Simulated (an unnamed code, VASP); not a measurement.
One calculation of Al2GaSb3, two programs

```
Al Ga Sb
1.0
     4.39966    0.00000    0.00000
    -2.19983    3.81022    0.00000
     0.00000    0.00000   10.77468
Al Ga Sb
2 1 3
Cartesian
  0.0000 0.0000 2.6923
  2.1998 1.2701 6.2908
  0.0000 2.5401 9.8746
  0.0000 0.0000 10.7720
  2.1998 1.2701 3.5914
  0.0000 2.5401 7.1839
```

Alike in both runs: functional PBE; k mesh 12 × 12 × 4; occupations gaussian, width 0.02 eV; no spin polarisation.

The unnamed code relaxed the structure, and its values are those at the end. VASP's run is a single point on that final structure, the one shown.

```csv
,VASP,unnamed code
version,VASP 6.6.1,unnamed code
potentials or method,"VASP PAW PBE potentials, release 64 (Al, Ga_d, Sb)","scalar-relativistic, plane waves, PAW"
plane-wave cutoff (eV),520,420
valence electrons in the cell,34,64
```

```csv
,VASP,unnamed code,unnamed code less VASP
gap on the k mesh at the Fermi level (eV),0.39,0.39,+0.001
least direct gap on the mesh (eV),0.39,0.39,+0.001
pressure (GPa),0.1,0.0,-0.14
```

VASP's potentials hold 34 valence electrons a cell and the unnamed code's 64, so a difference there can come from the potentials and not from the codes.

Spin-orbit coupling is off throughout.

Time and hardware:

|  | unnamed code | VASP |
| --- | --- | --- |
| wall time | 82 s | not given |
| run on | 1 thread | 1 core |
| processor | Intel Xeon 6975P-C (Granite Rapids) | AMD EPYC 7R43 (Zen 3) |
| launch command | `dft run input.yaml --threads 1 --pin off --max-ram 2560MiB --backend cpu --events-out ev --progress --plain --runs-dir out` | `mpirun -np 1 vasp_std > vasp.out` |

Each time is that of a single run on a host shared with other jobs, which can slow it. The unnamed code's time covers its whole relaxation, of 4 steps. The unnamed code was a development build. These times show the scale of the cost.
